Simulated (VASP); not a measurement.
# Ni (Fm-3m) in VASP: further runs, part 2 of 2

VASP 6.6.1. Earlier steps stand in the parts before.

**5. Relaxation of cell and atoms, PBE**

This run uses another cell than the first one, of 10.94 Å³/atom, 1.004 times its volume.

File INCAR:

```
PREC = Accurate
ENCUT = 600
EDIFF = 1E-7
ISMEAR = -1
SIGMA = 0.1
LREAL = F
LASPH = T
NELM = 60
ALGO = Normal
ISIF = 3
LWAVE = F
LCHARG = F
GGA = PE
IBRION = 2
NSW = 80
EDIFFG = -0.01
```

File KPOINTS:

```
Automatic mesh
0
Gamma
  15 15 15
```

File POSCAR:

```
Ni
1.0
    0.0000000000      1.7619400000      1.7619400000
    1.7619400000      0.0000000000      1.7619400000
    1.7619400000      1.7619400000      0.0000000000
Ni
1
Direct
    0.0000000000      0.0000000000      0.0000000000
```

Potentials or basis: VASP PAW PBE potentials, release 64 (Ni).

Launch:

```
$ cat potpaw_PBE.64/Ni/POTCAR > POTCAR
$ mpirun -np 1 vasp_std > vasp.out
```

OUTCAR:

```text
PREC = Accurate
   ENCUT = 600
   EDIFF = 1E-7
   ISMEAR = -1
   LREAL = F
   LASPH = T
   NELM = 60
   ISIF = 3
   GGA = PE
   IBRION = 2
   NSW = 80
   EDIFFG = -0.01

 ion  position               nearest neighbor table
   1  0.000  0.000  0.000-

  LATTYP: Found a face centered cubic cell.
 ALAT       =     3.5238800000

  Lattice vectors:

 A1 = (   0.0000000000,   1.7619400000,   1.7619400000)
 A2 = (   1.7619400000,   0.0000000000,   1.7619400000)
 A3 = (   1.7619400000,   1.7619400000,   0.0000000000)

Analysis of symmetry for initial positions (statically):
=====================================================================
 Subroutine PRICEL returns:
 Original cell was already a primitive cell.

 Routine SETGRP: Setting up the symmetry group for a
 face centered cubic supercell.

 Subroutine GETGRP returns: Found 48 space group operations
 (whereof 48 operations were pure point group operations)
 out of a pool of 48 trial point group operations.

The static configuration has the point symmetry O_h .

Analysis of symmetry for dynamics (positions and initial velocities):
=====================================================================
 Subroutine PRICEL returns:
[... 163 lines left out ...]
  Total       -0.1100963     -0.1100963     -0.1100963     -0.0000000     -0.0000000      0.0000000
  in kB      -16.1242645    -16.1242645    -16.1242645     -0.0000000     -0.0000000      0.0000000
  external PRESSURE =     -16.1242645 kB  Pullay stress =       0.0000000 kB
[... 57 lines left out ...]
--------------------------------------- Ionic step        3  -------------------------------------------

 number of electron      10.0000009 magnetization

 Free energy of the ion-electron system (eV)
  ---------------------------------------------------
  ext. energy  EPLUGINS =         0.00000000
  ---------------------------------------------------
  free energy    TOTEN  =        -5.46576266 eV

  energy without entropy =       -5.38004419  energy(sigma->0) =       -5.42290342

 E-fermi :   9.2604     XC(G=0): -13.2719

 val. band max:        9.2593823863   @ k =   0.4667   0.2000   0.0000
 cond. band min:       9.2643359218   @ k =  -0.3333   0.4000   0.2000
 fundamental gap:      0.0049535355
 Fermi energy:         9.2603941683

 k-point     1 :       0.0000    0.0000    0.0000
  band No.  band energies     occupation
      1       0.3706      2.00000
      2       7.3777      2.00000
      3       7.3777      2.00000
      4       7.3777      2.00000
      5       8.4770      1.99921
      6       8.4770      1.99921
      7      33.0886      0.00000
      8      37.0443      0.00000
      9      37.0443      0.00000
[... 265 lines left out ...]
 k-point    24 :       0.2000    0.1333    0.0000
  band No.  band energies     occupation
      1       1.8779      2.00000
      2       6.8879      2.00000
      3       7.7266      2.00000
      4       7.7641      2.00000
      5       8.1287      1.99998
      6       8.6583      1.99516
      7      29.1844      0.00000
      8      31.7707      0.00000
      9      32.1506      0.00000

 [... further k-points ...]
[... 5 lines left out ...]
  --------------------------------------------------------------------------------------
  -------------------------------------------------------------------------------------
  Total        0.0017824      0.0017824      0.0017824      0.0000000      0.0000000      0.0000000
  in kB        0.2632866      0.2632866      0.2632866      0.0000000      0.0000000      0.0000000
  external PRESSURE =       0.2632866 kB  Pullay stress =       0.0000000 kB
[... 16 lines left out ...]
  FREE ENERGIE OF THE ION-ELECTRON SYSTEM (eV)
  ---------------------------------------------------
  free  energy   TOTEN  =        -5.4657626616 eV

  energy  without entropy=       -5.3800441872  energy(sigma->0) =       -5.42290342

 reached required accuracy - stopping structural energy minimisation
```

CONTCAR:

```text
Ni
   1.00000000000000
    -0.0000000000000000    1.7569310998305052    1.7569310998305052
     1.7569310998305052    0.0000000000000000    1.7569310998305052
     1.7569310998305052    1.7569310998305052    0.0000000000000000
  Ni
     1
Direct
     0.0000000000000000    0.0000000000000000    0.0000000000000000

  0.00000000E+00  0.00000000E+00  0.00000000E+00
```

Wall time 12 s (1 thread of Intel Xeon 6975P-C (Granite Rapids), shared host); peak memory 0.14 GiB.

Results:

```yaml
Free_energy: -5.4658 eV
Relaxed_volume: 10.85 Å³/atom
Relaxed_cell: a = 2.485 Å, b = 2.485 Å, c = 2.485 Å, α = 60.00°, β = 60.00°, γ = 60.00°
Space_group_after_relaxing_to_0.05_Å: Fm-3m (No. 225)
Energy_gained_by_relaxing: 0.5 meV/atom
Ionic_steps: 3
Pressure_after_relaxing: 0.0 GPa
Band_gap_on_the_k_mesh: zero (band 5 reaches 9.39 eV, above the bottom of band 6 at 8.43 eV)
```

The path:
```
step  energy change (eV)  largest force (eV/Å)  pressure (GPa)  volume (Å³)
   1              0.0000                0.0000           -1.61        10.94
   2             -0.0001                0.0000            1.52        10.77
   3             -0.0005                0.0000            0.03        10.85
```

Final structure:
```yaml
crystal:
  lattice:
    - [0.00000, 1.75693, 1.75693]
    - [1.75693, 0.00000, 1.75693]
    - [1.75693, 1.75693, 0.00000]
  atoms:
    - { symbol: Ni, position: [0.00000, 0.00000, 0.00000] }
```

Levels at points of the mesh, in eV from the Fermi level:
```tsv
k point	band 1	band 2	band 3	band 4	band 5	band 6	band 7	band 8	band 9
(0.00, 0.00, 0.00)	-8.89	-1.88	-1.88	-1.88	-0.78	-0.78	23.83	27.78	27.78
```

Caveat: the run has no spin polarisation. Spin polarisation is off, so any magnetic state and its effect on volume and gap are missing.

**6. Single point, PBE (volume scaled by 0.88)**

File INCAR:

```
PREC = Accurate ; ENCUT = 520
EDIFF = 1E-6 ; ISMEAR = -1
SIGMA = 0.1 ; LREAL = F
LASPH = T ; NELM = 80
ALGO = Normal ; ISIF = 2
LWAVE = F ; LCHARG = F
GGA = PE ; NBANDS = 11
```

File KPOINTS:

```
Automatic mesh
0
Gamma
  25 25 25
```

File POSCAR:

```
Ni
1.0
    0.0000000000      1.6839413076      1.6839413076
    1.6839413076      0.0000000000      1.6839413076
    1.6839413076      1.6839413076      0.0000000000
Ni
1
Direct
    0.0000000000      0.0000000000      0.0000000000
```

Potentials or basis: VASP PAW PBE potentials, release 64 (Ni).

Launch:

```
$ cat potpaw_PBE.64/Ni/POTCAR > POTCAR
$ mpirun -np 1 vasp_std > vasp.out
```

It took 16 s on 1 thread of Intel Xeon 6975P-C (Granite Rapids), shared host; peak memory 0.15 GiB.

The run converged. Its results:

```
Free energy            : -5.3412 eV
Pressure               : 34.6 GPa
Band gap on the k mesh : zero (band 5 reaches 11.40 eV, above the bottom of band 6 at 10.22 eV)
```

Levels at points of the mesh, in eV from the Fermi level:
```
           k point  band 2  band 3  band 4  band 5  band 6  band 7  band 8  band 9
(0.00, 0.00, 0.00)   -2.26   -2.26   -2.26   -0.93   -0.93   24.90   29.85   29.85
```

Caveat: the cell differs from its parent crystal (volume scaled by 0.88); the run has no spin polarisation. Spin polarisation is off, so any magnetic state and its effect on volume and gap are missing.

**7. The runs side by side**

```csv
task,spin,cell,k mesh,cutoff (eV),smearing,gap on the mesh (eV),pressure (GPa),moment (μB)
single point,"collinear, ferromagnetic start","a = 2.489 Å, angles 60.0°, 1 atom",22 × 22 × 22,520,fermi-dirac 0.05 eV,none,-0.1,0.64
single point,"collinear, ferromagnetic start","a = 2.489 Å, angles 60.0°, 1 atom",25 × 25 × 25,520,fermi-dirac 0.05 eV,none,-0.2,0.62
single point,off,"a = 2.485 Å, angles 60.0°, 1 atom",15 × 15 × 15,520,fermi-dirac 0.1 eV,none,0.0,-
relaxation of cell and atoms,off,"relaxed from a = 2.492 Å, angles 60.0°, 1 atom",15 × 15 × 15,600,fermi-dirac 0.1 eV,none,0.0,-
single point,off,"a = 2.381 Å, angles 60.0°, 1 atom",25 × 25 × 25,520,fermi-dirac 0.1 eV,none,34.6,-
```

Alike in all rows: level PBE; potentials or basis VASP PAW PBE potentials, release 64 (Ni).

Total energies depend on the potentials used, so only differences within one code and one set of settings carry meaning.
